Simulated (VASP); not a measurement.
ZrSe2: single point with PBE+D3(BJ)

The system is ZrSe2, a slab with vacuum.

```
Zr Se
1.0
     3.59094    0.00000    0.00000
    -1.79547    3.10984    0.00000
     0.00000    0.00000   32.00000
Zr Se
1 2
Direct
  0.00000 0.00000 0.50000
  0.33333 0.66667 0.55354
  0.33333 0.66667 0.44646
```

This cell differs from its parent crystal: biaxial strain -0.020, then relaxed in part.

```json
{
 "Program": "VASP 6.6.1",
 "Task": "single point",
 "Functional": "PBE",
 "Dispersion": "D3(BJ)",
 "Potentials or basis": "VASP PAW PBE potentials, release 64 (Zr_sv, Se)",
 "Cutoff": "400 eV",
 "k mesh": "9 × 9 × 1",
 "Occupations": "gaussian, width 0.02 eV",
 "Spin": "no spin polarisation",
 "Dipole correction": "yes",
 "Further INCAR settings": "ALGO = Normal; EDIFF = 1e-06; NBANDS = 19; NELMDL = -8"
}
```

The largest force is 0.022 eV/Å, the band gap on the k mesh is 0.78 eV, indirect (least direct gap 0.96 eV) and the dispersion energy per atom is -0.291 eV.

Forces in eV/Å, atoms in the order of the input:
```
Zr   0.000  0.000  0.000
Se   0.000  0.000  0.022
Se   0.000  0.000 -0.022
```

Levels at points of the mesh, in eV from the valence-band top:
```csv
k point,band 9,band 10,band 11,band 12,band 13,band 14,band 15,band 16
"(0.00, 0.00, 0.00)",-0.97,-0.59,-0.05,-0.05,1.89,3.84,3.84,3.88
```

It took 46 s on 1 thread of Intel(R) Xeon(R) 6975P-C (Granite Rapids) (shared host), peak memory 0.36 GiB.

Caveat: the cell differs from its parent crystal (biaxial strain -0.020, then relaxed in part).
